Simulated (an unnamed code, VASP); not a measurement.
Pd3PtS8: VASP beside the unnamed code

The input INCAR:

```
  PREC = Accurate
  ENCUT = 500
  EDIFF = 1E-6
  ISMEAR = 0
  SIGMA = 0.1
  LREAL = F
  LASPH = T
  NELM = 120
  ALGO = Normal
  ISIF = 2
  LWAVE = F
  LCHARG = T
  GGA = PE
  LELF = T
  LVHAR = T
  NBANDS = 56
  GGA_COMPAT = F
```

The input KPOINTS:

```
regular mesh
0
Gamma
  3 3 4
```

The input POSCAR:

```
Pd3PtS8
1.0
    7.1487611800      0.0000000000      0.0000000000
   -3.5743805900      6.1910087900      0.0000000000
    0.0000000000      0.0000000000      5.6375031400
Pd Pt S
3 1 8
Direct
    0.5000000000      0.5000000000      0.0000000000
    0.5000000000      0.0000000000      0.0000000000
    0.0000000000      0.5000000000      0.0000000000
    0.0000000000      0.0000000000      0.0000000000
    0.8333333300      0.6666666700      0.7796640400
    0.8333333300      0.1666666700      0.7796640400
    0.3333333300      0.6666666700      0.7796640400
    0.3333333300      0.1666666700      0.7796640400
    0.6666666700      0.8333333300      0.2203359600
    0.6666666700      0.3333333300      0.2203359600
    0.1666666700      0.8333333300      0.2203359600
    0.1666666700      0.3333333300      0.2203359600
```

Input for the unnamed code:

```yaml
crystal:
  lattice:
    - [7.14876118, 0.0, 0.0]
    - [-3.57438059, 6.19100879, 0.0]
    - [0.0, 0.0, 5.63750314]
  atoms:
    - { symbol: Pd, position: [0.5, 0.5, 0.0] }
    - { symbol: Pd, position: [0.5, 0.0, 0.0] }
    - { symbol: Pd, position: [0.0, 0.5, 0.0] }
    - { symbol: Pt, position: [0.0, 0.0, 0.0] }
    - { symbol: S, position: [0.83333333, 0.66666667, 0.77966404] }
    - { symbol: S, position: [0.83333333, 0.16666667, 0.77966404] }
    - { symbol: S, position: [0.33333333, 0.66666667, 0.77966404] }
    - { symbol: S, position: [0.33333333, 0.16666667, 0.77966404] }
    - { symbol: S, position: [0.66666667, 0.83333333, 0.22033596] }
    - { symbol: S, position: [0.66666667, 0.33333333, 0.22033596] }
    - { symbol: S, position: [0.16666667, 0.83333333, 0.22033596] }
    - { symbol: S, position: [0.16666667, 0.33333333, 0.22033596] }
basis:
  ecutwfc: 420
kpoints:
  mp_grid: { grid: [3, 3, 4] }
hamiltonian:
  xc: pbe
scf:
  occupations: { method: gaussian, width: 0.1 }
  lower_state_search: "off"
output:
  forces: true
  stress: true
  eigenvalues: true
```

Alike in both runs: task single point; functional PBE; k mesh 3 × 3 × 4; occupations gaussian, width 0.1 eV; no spin polarisation.

|  | VASP | unnamed code |
| --- | --- | --- |
| version | VASP 6.6.1 | unnamed code |
| potentials or method | VASP PAW PBE potentials, release 64 (Pd, Pt, S) | scalar-relativistic, plane waves, PAW |
| plane-wave cutoff (eV) | 500 | 420 |
| valence electrons in the cell | 88 | 120 |

The unnamed code gave:

| Item | Value |
| --- | --- |
| gap on the k mesh at the Fermi level (eV) | 0.82 |
| least direct gap on the mesh (eV) | 0.93 |
| pressure (GPa) | -0.8 |
| traceless stress, the component that is largest in VASP (GPa) | 0.17 |
| rms of the force components (eV/Å) | 0.081 |

What did VASP give for the same quantities?

gap on the k mesh at the Fermi level (eV): 0.82; least direct gap on the mesh (eV): 0.93; pressure (GPa): -1.1; traceless stress, the component that is largest in VASP (GPa): 0.25; rms of the force components (eV/Å): 0.095.

Atom by atom the forces differ by 0.014 eV/Å (rms over components). With one functional, cell and mesh, what is left measures potentials, basis and numerics. VASP's potentials hold 88 valence electrons a cell and the unnamed code's 120, so a difference there can come from the potentials and not from the codes.

Neither program's run includes spin-orbit coupling.

Cost of the runs:

|  | VASP | unnamed code |
| --- | --- | --- |
| wall time | not given | 9.6 s |
| run on | 1 core | 1 thread |
| processor | virtual AMD Turin | Intel Xeon Platinum 8488C (Sapphire Rapids) |
| launch command | `mpirun -np 1 vasp_std > vasp.out` | `dft run input.yaml --threads 1 --pin off --max-ram 2560MiB --backend cpu --events-out ev --progress --plain --runs-dir out` |

Each run was timed once on a host shared with other jobs, which can slow it. A time includes anything else that the run computed. The unnamed code was a development build. These times show the scale of the cost.
